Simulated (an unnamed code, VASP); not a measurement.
## One calculation of K, two programs

```
CELL_PARAMETERS angstrom
4.50972 0.00000 0.00000
-2.25486 3.90554 0.00000
0.00000 0.00000 7.34321
ATOMIC_POSITIONS crystal
K 0.33333 0.66667 0.25000
K 0.66667 0.33333 0.75000
```

Alike in both runs: functional LDA; k mesh 8 × 8 × 4; occupations fermi-dirac, width 0.1 eV; no spin polarisation.

The unnamed code relaxed the structure, and its values are those at the end. VASP's run is a single point on that final structure, the one shown.

```csv
,VASP,unnamed code
version,VASP 6.6.1,unnamed code
potentials or method,"VASP PAW LDA potentials, release 64 (K_sv), cutoff 520 eV","plane waves (420 eV) with PAW, scalar-relativistic"
valence electrons in the cell,18,18
```

|  | VASP | unnamed code | unnamed code less VASP |
| --- | --- | --- | --- |
| pressure (GPa) | 0.0 | 0.0 | +0.02 |

LDA's correlation is that of Perdew and Zunger in VASP and of Perdew and Wang (1992) in the unnamed code.
